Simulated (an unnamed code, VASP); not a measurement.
# AsSe in VASP and in the unnamed code

Contents of INCAR:

```
SYSTEM = AsSe
PREC = Accurate
ENCUT = 400
EDIFF = 1E-6
ISMEAR = -1
SIGMA = 0.0816
LREAL = .FALSE.
LASPH = .TRUE.
NELM = 120
ALGO = Normal
ISIF = 2
LWAVE = .FALSE.
LCHARG = .FALSE.
GGA = PS
NBANDS = 12
GGA_COMPAT = .FALSE.
```

The input KPOINTS:

```
Automatic mesh
0
G
  8 8 8
  0 0 0
```

POSCAR

```
AsSe
1.0
    1.9487904646     -1.1251346993      3.4428631540
    0.0000000000      2.2502693986      3.4428631540
   -1.9487904646     -1.1251346993      3.4428631540
Se As
1 1
Direct
    0.2320000000      0.2320000000      0.2320000000
    0.7680000000      0.7680000000      0.7680000000
```

Input for the unnamed code:

```yaml
crystal:
  lattice:
    - [1.9487904646, -1.1251346993, 3.442863154]
    - [0.0, 2.2502693986, 3.442863154]
    - [-1.9487904646, -1.1251346993, 3.442863154]
  atoms:
    - { symbol: Se, position: [0.232, 0.232, 0.232] }
    - { symbol: As, position: [0.768, 0.768, 0.768] }
kpoints:
  mp_grid: { grid: [8, 8, 8] }
scf:
  occupations: { method: fermi_dirac, width: 0.0816 }
hamiltonian:
  xc: pbesol
  pseudopotentials: { kind: paw }
output:
  forces: true
  stress: true
  eigenvalues: true
  write_density: true
  write_potential: true
  elf: true
  volumetric_format: npy
```

Alike in both runs: task single point; functional PBEsol; k mesh 8 × 8 × 8; occupations fermi-dirac, width 0.0816 eV; no spin polarisation.

|  | VASP | unnamed code |
| --- | --- | --- |
| version | VASP 6.6.1 | unnamed code |
| potentials or method | VASP PAW PBE potentials, release 64 (Se, As) | PAW with the unnamed code's default frozen-core files, scalar-relativistic |
| plane-wave cutoff (eV) | 400 | 420 |
| valence electrons in the cell | 11 | 31 |

```tsv
	VASP	unnamed code	unnamed code less VASP
pressure (GPa)	-0.9	-1.1	-0.14
traceless stress, the component that is largest in VASP (GPa)	-1.94	-1.89	+0.049
rms of the force components (eV/Å)	0.443	0.431	-0.0127
```

VASP's potentials were made for PBE, not for PBEsol. Atom by atom the forces differ by 0.013 eV/Å (rms over components). VASP's potentials hold 11 valence electrons a cell and the unnamed code's 31, so a difference there can come from the potentials and not from the codes.

Time and hardware:

- unnamed code: 5.4 s of wall time on 1 thread of an Intel Xeon Platinum 8488C (Sapphire Rapids), started by `dft run input.yaml --threads 1 --pin off --max-ram 2560MiB --backend cpu --events-out ev --progress --plain --runs-dir out`.

Each run was timed once on a shared host, so it is rough. A time includes anything else that the run computed. The unnamed code was a development build.
